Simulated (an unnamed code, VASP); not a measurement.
**One calculation of Ca, two programs**

INCAR

```
PREC = Accurate ; ENCUT = 600
EDIFF = 1E-6 ; ISMEAR = 0
SIGMA = 0.1 ; LREAL = F
LASPH = T ; NELM = 100
ALGO = Fast ; ISIF = 3
LWAVE = F ; LCHARG = F
GGA = PE ; IBRION = 2
NSW = 100 ; EDIFFG = -0.01
```

KPOINTS

```
Automatic mesh
0
Gamma
  20 20 20
```

Contents of POSCAR:

```
Ca
1.0
   -1.9675718606      1.9675718606      2.7351300313
    1.9675718606     -1.9675718606      2.7351300313
    1.9675718606      1.9675718606     -2.7351300313
Ca
1
Direct
    0.5000000000      0.5000000000      0.0000000000
```

Input for the unnamed code:

```yaml
crystal:
  lattice:
    - [-1.9675718606, 1.9675718606, 2.7351300313]
    - [1.9675718606, -1.9675718606, 2.7351300313]
    - [1.9675718606, 1.9675718606, -2.7351300313]
  atoms:
    - { symbol: Ca, position: [0.5, 0.5, 0.0] }
basis:
  ecutwfc: 420
kpoints:
  mp_grid: { grid: [20, 20, 20] }
hamiltonian:
  xc: pbe
scf:
  occupations: { method: gaussian, width: 0.1 }
output:
  forces: true
  stress: true
  eigenvalues: true
relax:
  adjacent_minimum: "off"
  f_tol: 0.01
  max_steps: 80
  cell: { stress_tol: 0.05 }
```

Alike in both runs: task relaxation of cell and atoms; functional PBE; k mesh 20 × 20 × 20; occupations gaussian, width 0.1 eV; no spin polarisation.

|  | VASP | unnamed code |
| --- | --- | --- |
| version | VASP 6.6.1 | unnamed code |
| potentials or method | VASP PAW PBE potentials, release 64 (Ca_sv) | scalar-relativistic, plane waves, PAW |
| plane-wave cutoff (eV) | 600 | 420 |
| valence electrons in the cell | 10 | 10 |

|  | VASP | unnamed code | unnamed code less VASP |
| --- | --- | --- | --- |
| gap on the k mesh at the Fermi level, each at its own relaxed structure (eV) | none | none | - |
| relaxed volume (Å³/atom) | 42.24 | 42.18 | -0.058 |
| relaxed length of the cell vector where the two differ most in proportion (Å) | 3.909 | 3.905 | -0.0037 |

A gap of «none» marks a metal or a gap that the smearing closes.
